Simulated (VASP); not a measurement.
# Be5Se2S3 (an interface model) in VASP: further runs

Aim: see how the results for Be5Se2S3 (an interface model) move with the level of theory and the settings. Levels: PBE, PBEsol, PBEsol+D3(BJ). Tasks: single point.

Everything below comes from runs of VASP 6.6.1. Logs are shortened: lines on timing, memory, paths and dates and some standing lists are left out, and cuts for length are marked.

### 1 The cell of the first run

The cell holds layers of an interface, 20 atoms: a = 3.627 Å, b = 3.627 Å, c = 24.117 Å, α = 90.00°, β = 90.00°, γ = 90.00°.

### 2 Single point, PBE

INCAR

```
ALGO = Normal
EDIFF = 1E-6
ENCUT = 520
GGA = PE
ISIF = 2
ISMEAR = -1
LASPH = T
LCHARG = F
LREAL = Auto
LWAVE = F
NBANDS = 56
NELM = 100
PREC = Accurate
SIGMA = 0.05
```

KPOINTS

```
k-points
0
Gamma
  1 1 1
```

POSCAR

```
Be5Se2S3
1.0
    2.5644110000      2.5644110000      0.0000000000
   -2.5644110000      2.5644110000      0.0000000000
    0.0000000000      0.0000000000     24.1172790000
Be S Se
10 6 4
Direct
    0.0117140000      0.0014350000      0.0022210000
    0.9956440000      0.9687740000      0.1889690000
    0.9417320000      0.9976490000      0.3791140000
    0.9739260000      0.0107410000      0.5783580000
    0.9982710000      0.0013130000      0.7831660000
    0.5083380000      0.5198420000      0.0967870000
    0.4881290000      0.4695720000      0.2910500000
    0.5128720000      0.4905970000      0.4828380000
    0.5050920000      0.4958710000      0.6837680000
    0.4812320000      0.5174120000      0.8975860000
    0.4968140000      0.9881160000      0.0438970000
    0.4665170000      0.9960250000      0.2397250000
    0.5092550000      0.0140810000      0.4325690000
    0.9697880000      0.5128100000      0.1465360000
    0.9805680000      0.4995340000      0.3374360000
    0.9725710000      0.4515330000      0.5314400000
    0.4959040000      0.0300130000      0.6259950000
    0.5163880000      0.9861890000      0.8395840000
    0.0104850000      0.4919140000      0.7314120000
    0.9814870000      0.4736300000      0.9422870000
```

Potentials or basis: VASP PAW PBE potentials, release 64 (Be, S, Se).

The run is started by

```console
> cat potpaw_PBE.64/Be/POTCAR potpaw_PBE.64/S/POTCAR potpaw_PBE.64/Se/POTCAR > POTCAR
> mpirun -np 1 vasp_gam > vasp.out
```

OUTCAR:

```text
EDIFF = 1E-6
   ENCUT = 520
   GGA = PE
   ISIF = 2
   ISMEAR = -1
   LASPH = T
   LREAL = Auto
   NELM = 100
   PREC = Accurate

 ion  position               nearest neighbor table
   1  0.012  0.001  0.002-  11 2.03  11 2.12  20 2.24  20 2.40
   2  0.996  0.969  0.189-  14 1.95  12 2.10  14 2.22  12 2.28
   3  0.942  0.998  0.379-  13 2.03  15 2.07  15 2.08  13 2.43
   4  0.974  0.011  0.578-  16 1.96  17 2.08  17 2.22  16 2.32
   5  0.998  0.001  0.783-  19 2.17  18 2.22  19 2.23  18 2.32
   6  0.508  0.520  0.097-  14 2.06  11 2.12  14 2.29  11 2.31
[... 12 lines left out ...]
  19  0.010  0.492  0.731-   9 2.13   9 2.16   5 2.17   5 2.23
  20  0.981  0.474  0.942-  10 2.11  10 2.12   1 2.24   1 2.40

  LATTYP: Found a simple tetragonal cell.
 ALAT       =     3.6266248157
 C/A-ratio  =     6.6500617587

  Lattice vectors:

 A1 = (   2.5644110000,   2.5644110000,   0.0000000000)
 A2 = (  -2.5644110000,   2.5644110000,   0.0000000000)
 A3 = (   0.0000000000,   0.0000000000,  24.1172790000)

Analysis of symmetry for initial positions (statically):
=====================================================================
 Subroutine PRICEL returns:
 Original cell was already a primitive cell.

 Routine SETGRP: Setting up the symmetry group for a
 simple tetragonal supercell.

 Subroutine GETGRP returns: Found  1 space group operations
 (whereof  1 operations were pure point group operations)
 out of a pool of 16 trial point group operations.

The static configuration has the point symmetry C_1 .

Analysis of symmetry for dynamics (positions and initial velocities):
=====================================================================
 Subroutine PRICEL returns:
 Original cell was already a primitive cell.

 Routine SETGRP: Setting up the symmetry group for a
 simple tetragonal supercell.

 Subroutine GETGRP returns: Found  1 space group operations
 (whereof  1 operations were pure point group operations)
 out of a pool of 16 trial point group operations.

The dynamic configuration has the point symmetry C_1 .

 Subroutine INISYM returns: Found  1 space group operations
 (whereof  1 operations are pure point group operations),
 and found     1 'primitive' translations

----------------------------------------------------------------------------------------

                                     Primitive cell

  volume of cell :     317.2003

  direct lattice vectors                    reciprocal lattice vectors
     2.564411000  2.564411000  0.000000000     0.194976546  0.194976546  0.000000000
[... 106 lines left out ...]
   POTIM  = 0.5000    time-step for ionic-motion
   TEBEG  =    0.0;   TEEND  =   0.0 temperature during run
   PSTRESS=    0.0 pullay stress
   NELECT =      80.0000    total number of electrons
   NUPDOWN=      -1.0000    fix difference up-down
   EMIN   =  10.00;   EMAX   =-10.00  energy-range for DOS
   EFERMI =   0.00;   METHOD = LEGACY
   ISMEAR =    -1;   SIGMA  =   0.05  broadening in eV -4-tet -1-fermi 0-gaus
   EFERMI_NEDOS =   21; number of points for ismear=-14 and -15
   IALGO  =     38    algorithm
   IMIX   =      4    mixing-type and parameters
     AMIX     =   0.40;   BMIX     =  1.00
     AMIX_MAG =   1.60;   BMIX_MAG =  1.00
  volume/ion in A,a.u.               =      15.86       107.03
  Fermi-wavevector in a.u.,A,eV,Ry     =   1.034333  1.954606 14.556116  1.069844
  Thomas-Fermi vector in A             =   2.168623
   LORBIT       =      0    0 simple, 1 ext, 2 COOP (PROOUT), +10 PAW based schemes
   GGA     = PE    functional components
   LHFCALC =     F    Hartree Fock is set to
   AEXX    =    0.0000 exact exchange contribution
   IVDW    =     0    specifies the selected vdW correction
   LEPSILON=     F    determine dielectric tensor
   LRPA    =     F    only Hartree local field effects (RPA)
 non-spin polarized calculation
  energy-cutoff  :      520.00
  volume of cell :      317.20
 maximum number of plane-waves:      4289
 NGX is ok and might be reduce to    28

 number of electron      79.9999999 magnetization

 Free energy of the ion-electron system (eV)
  ---------------------------------------------------
  ext. energy  EPLUGINS =         0.00000000
  ---------------------------------------------------
  free energy    TOTEN  =       -51.54949043 eV

  energy without entropy =      -51.54948832  energy(sigma->0) =      -51.54948938

 E-fermi :   5.3062     XC(G=0):  -9.2256

 val. band max:        4.5927623989   @ k =   0.0000   0.0000   0.0000
 cond. band min:       6.0155455864   @ k =   0.0000   0.0000   0.0000
 fundamental gap:      1.4227831875
 Fermi energy:         5.3061703734

 k-point     1 :       0.0000    0.0000    0.0000
  band No.  band energies     occupation
      1     -10.0156      2.00000
      2      -9.5466      2.00000
      3      -9.3049      2.00000
      4      -9.1534      2.00000
      5      -8.7715      2.00000
      6      -8.4782      2.00000
[... 44 lines left out ...]
     51       8.5313      0.00000
     52       8.7115      0.00000
 [bands above 52 left out]

------------------------ aborting loop because EDIFF is reached ----------------------------------------

  FORCE on cell =-STRESS in cart. coord.  units (eV):
  Direction    XX          YY          ZZ          XY          YZ          ZX
  --------------------------------------------------------------------------------------
  -------------------------------------------------------------------------------------
  Total       72.0106015     72.0076583      2.1294924     -1.0775883      0.0742036     -0.1998446
  in kB      363.7252539    363.7103879     10.7560573     -5.4428941      0.3748023     -1.0094143
  external PRESSURE =     246.0638997 kB  Pullay stress =       0.0000000 kB

 VOLUME and BASIS-vectors are now :
 -----------------------------------------------------------------------------
  energy-cutoff  :      520.00
  volume of cell :      317.20
      direct lattice vectors                 reciprocal lattice vectors
     2.564411000  2.564411000  0.000000000     0.194976546  0.194976546  0.000000000
    -2.564411000  2.564411000  0.000000000    -0.194976546  0.194976546  0.000000000
     0.000000000  0.000000000 24.117279000     0.000000000  0.000000000  0.041464047

 POSITION                                       TOTAL-FORCE (eV/Angst)
 -----------------------------------------------------------------------------------
      0.02636      0.03372      0.05356        -0.133094     -0.544453      0.022931
      0.06891      5.03758      4.55742        -1.150487      0.658397      0.911485
     -0.14339      4.97337      9.14320         0.426483      0.589535      0.442158
      2.47000      2.52509     13.94842         1.159074     -0.182051     -0.058300
      2.55661      2.56334     18.88783         0.620657      0.012244      0.858703
     -0.02950      2.63668      2.33424        -0.228500     -0.623068     -0.002041
[... 12 lines left out ...]
     -1.23458      1.28836     17.63967        -0.324491     -0.029895     -0.014256
      1.30235      3.73152     22.72540        -0.174162      0.434976      0.620441
 -----------------------------------------------------------------------------------
    total drift:                                0.004075      0.006095     -0.016515

  FREE ENERGIE OF THE ION-ELECTRON SYSTEM (eV)
  ---------------------------------------------------
  free  energy   TOTEN  =       -51.5494904339 eV

  energy  without entropy=      -51.5494883209  energy(sigma->0) =      -51.54948938
```

OSZICAR:

```text
N       E                     dE             d eps       ncg     rms          rms(c)
DAV:   1     0.590841918508E+03    0.59084E+03   -0.36662E+04   112   0.126E+03
DAV:   2     0.151887554052E+02   -0.57565E+03   -0.51897E+03   160   0.249E+02
DAV:   3    -0.529182524085E+02   -0.68107E+02   -0.66393E+02   152   0.862E+01
DAV:   4    -0.551026386395E+02   -0.21844E+01   -0.21729E+01   136   0.183E+01
DAV:   5    -0.551752572776E+02   -0.72619E-01   -0.72481E-01   152   0.352E+00    0.213E+01
DAV:   6    -0.515344996664E+02    0.36408E+01   -0.58111E+00   144   0.798E+00    0.156E+01
DAV:   7    -0.515670373731E+02   -0.32538E-01   -0.63510E+00   136   0.805E+00    0.602E+00
DAV:   8    -0.515530518815E+02    0.13985E-01   -0.63405E-01   136   0.337E+00    0.289E+00
DAV:   9    -0.515575836659E+02   -0.45318E-02   -0.14266E-01   144   0.122E+00    0.126E+00
DAV:  10    -0.515494063420E+02    0.81773E-02   -0.20120E-02   120   0.464E-01    0.501E-01
DAV:  11    -0.515492779695E+02    0.12837E-03   -0.34875E-03   152   0.199E-01    0.149E-01
DAV:  12    -0.515493190139E+02   -0.41044E-04   -0.20845E-04   144   0.535E-02    0.106E-01
DAV:  13    -0.515494310052E+02   -0.11199E-03   -0.14008E-04   152   0.422E-02    0.493E-02
DAV:  14    -0.515494780633E+02   -0.47058E-04   -0.30480E-05   128   0.209E-02    0.335E-02
DAV:  15    -0.515494870351E+02   -0.89718E-05   -0.53816E-06   136   0.931E-03    0.227E-02
DAV:  16    -0.515494895187E+02   -0.24836E-05   -0.69518E-06   136   0.952E-03    0.776E-03
DAV:  17    -0.515494904339E+02   -0.91518E-06   -0.16936E-06   104   0.462E-03
   1 F= -.51549490E+02 E0= -.51549489E+02  d E =-.211302E-05
```

stdout:

```text
POSCAR found type information on POSCAR BeS Se
 POSCAR found :  3 types and      20 ions
 scaLAPACK will be used
 LDA part: xc-table for (Slater+PW92), standard interpolation
 POSCAR, INCAR and KPOINTS ok, starting setup
 FFT: planning ... GRIDC
 FFT: planning ... GRID_SOFT
 FFT: planning ... GRID
 WAVECAR not read
 entering main loop
```

Wall time 79 s (1 thread of Intel Xeon 8259CL, shared host); peak memory 0.3 GiB.

Results:

* Free energy: -51.5495 eV
* Pressure: 24.6 GPa
* Largest force: 1.966 eV/Å

Forces in eV/Å, atoms in the order of the input:
```
Be  -0.133 -0.544  0.023
Be  -1.150  0.658  0.911
Be   0.426  0.590  0.442
Be   1.159 -0.182 -0.058
Be   0.621  0.012  0.859
Be  -0.229 -0.623 -0.002
Be  -0.569 -0.044 -0.247
Be  -0.604 -0.444 -0.216
Be  -0.387  0.548 -0.367
Be   0.494 -0.245 -0.484
S   -0.048  0.662  0.247
S    0.576  0.023 -0.352
S   -0.063 -0.964 -0.189
S    1.314 -0.315 -0.346
S    0.198 -0.082 -0.058
S   -0.495  1.847 -0.460
Se   0.149 -1.227 -0.057
Se  -0.759 -0.074 -0.251
Se  -0.324 -0.030 -0.014
Se  -0.174  0.435  0.620
```

Levels at points of the mesh, in eV from the Fermi level:
| k point | band 37 | band 38 | band 39 | band 40 | band 41 | band 42 | band 43 | band 44 |
| --- | --- | --- | --- | --- | --- | --- | --- | --- |
| (0.00, 0.00, 0.00) | -1.28 | -1.06 | -0.84 | -0.71 | 0.71 | 1.30 | 1.67 | 2.02 |

Caveat: the k points lie up to 1.73 Å⁻¹ apart, too coarse for converged energies, forces and pressures.

### 3 Single point, PBEsol

INCAR

```
ALGO = Normal ; EDIFF = 1E-7
ENCUT = 520 ; GGA = PS
ISIF = 2 ; ISMEAR = -1
LASPH = T ; LCHARG = F
LREAL = Auto ; LWAVE = F
NBANDS = 56 ; NELM = 100
PREC = Accurate ; SIGMA = 0.05
```

KPOINTS

```
k-points
0
Gamma
  1 1 2
```

POSCAR is that of step 2.

Potentials or basis: VASP PAW PBE potentials, release 64 (Be, S, Se).

The run is started by

```console
> cat potpaw_PBE.64/Be/POTCAR potpaw_PBE.64/S/POTCAR potpaw_PBE.64/Se/POTCAR > POTCAR
> mpirun -np 1 vasp_std > vasp.out
```

Wall time 2.9 min (1 thread of Intel Xeon 8259CL, shared host); peak memory 0.32 GiB.

The run converged. Its results:

* Free energy: -56.2888 eV
* Pressure: 23.0 GPa
* Largest force: 1.883 eV/Å
* Band gap on the k mesh: 1.24 eV

Forces on the atoms (eV/Å):
```
Be  -0.142 -0.536  0.051
Be  -1.144  0.660  0.882
Be   0.427  0.587  0.397
Be   1.157 -0.189 -0.038
Be   0.612  0.011  0.858
Be  -0.229 -0.630  0.007
Be  -0.568 -0.047 -0.243
Be  -0.619 -0.443 -0.214
Be  -0.383  0.539 -0.342
Be   0.485 -0.239 -0.449
S   -0.036  0.674  0.181
S    0.574  0.008 -0.378
S   -0.064 -0.917 -0.199
S    1.299 -0.310 -0.274
S    0.198 -0.078 -0.003
S   -0.467  1.781 -0.397
Se   0.114 -1.171 -0.124
Se  -0.739 -0.060 -0.238
Se  -0.305 -0.040 -0.046
Se  -0.169  0.398  0.569
```

Stress tensor (GPa, compression positive):
```
35.13 -0.56 -0.09
-0.56 35.11  0.06
-0.09  0.06 -1.27
```

Levels at points of the mesh, in eV from the valence-band top:
```tsv
k point	band 37	band 38	band 39	band 40	band 41	band 42	band 43	band 44
(0.00, 0.00, 0.00)	-0.57	-0.34	-0.12	0.00	1.24	1.85	2.20	2.57
(0.00, 0.00, 0.50)	-0.53	-0.35	-0.14	-0.03	1.24	1.83	2.32	2.38
```

Caveat: the k points lie up to 1.73 Å⁻¹ apart, too coarse for converged energies, forces and pressures; the PAW data sets were made with another functional, which shifts forces and pressure a little.

### 4 Single point, PBEsol

INCAR

```
ALGO = Normal ; EDIFF = 1E-6
ENCUT = 520 ; GGA = PS
ISIF = 2 ; ISMEAR = -1
LASPH = True ; LCHARG = False
LREAL = Auto ; LWAVE = False
NBANDS = 56 ; NELM = 100
PREC = Accurate ; SIGMA = 0.05
```

KPOINTS

```
k-points
0
Gamma
  4 4 1
```

POSCAR is that of step 3.

The run is started by

```console
> cat potpaw_PBE.64/Be/POTCAR potpaw_PBE.64/S/POTCAR potpaw_PBE.64/Se/POTCAR > POTCAR
> mpirun -np 1 vasp_std > vasp.out
```

Wall time 11 min (1 thread of Intel Xeon 8259CL, shared host); peak memory 0.38 GiB.

Results (log left out):

```yaml
Free_energy: -98.9936 eV
Pressure: -1.6 GPa
Largest_force: 2.286 eV/Å
Band_gap_on_the_k_mesh: 1.55 eV
```

Forces on the atoms (eV/Å):
```
Be  -0.140 -0.672 -1.223
Be  -1.336  0.699  1.373
Be   0.477  0.677  1.116
Be   1.330 -0.341 -0.202
Be   0.545  0.014  0.796
Be  -0.244 -0.715 -0.361
Be  -0.563  0.131 -0.592
Be  -0.590 -0.348 -0.354
Be  -0.266  0.466 -1.115
Be   0.479 -0.248 -1.509
S   -0.028  0.636  1.239
S    0.688  0.096  0.076
S   -0.183 -1.180  0.005
S    1.506 -0.454 -1.213
S    0.204 -0.080 -0.621
S   -0.676  2.026 -0.816
Se   0.155 -1.215  1.289
Se  -0.809 -0.054 -0.108
Se  -0.422  0.020  0.534
Se  -0.126  0.542  1.685
```

Stress tensor (GPa, compression positive):
```
-2.78  0.75  0.04
 0.75 -2.69 -0.14
 0.04 -0.14  0.59
```

Levels at points of the mesh, in eV from the valence-band top:
| k point | band 37 | band 38 | band 39 | band 40 | band 41 | band 42 | band 43 | band 44 |
| --- | --- | --- | --- | --- | --- | --- | --- | --- |
| (0.00, 0.00, 0.00) | -0.64 | -0.40 | -0.23 | 0.00 | 1.55 | 2.08 | 2.38 | 2.79 |
| (0.50, 0.00, 0.00) | -1.14 | -1.06 | -0.71 | -0.61 | 3.31 | 3.53 | 3.77 | 3.93 |
| (0.00, 0.50, 0.00) | -1.29 | -1.15 | -1.04 | -0.73 | 3.42 | 3.52 | 3.78 | 3.87 |
| (0.50, 0.50, 0.00) | -2.91 | -2.73 | -2.66 | -2.53 | 1.94 | 2.26 | 2.70 | 3.10 |

Caveat: the k points lie up to 0.43 Å⁻¹ apart; the PAW data sets were made with another functional, which shifts forces and pressure a little.

[end of part 1 of 2]
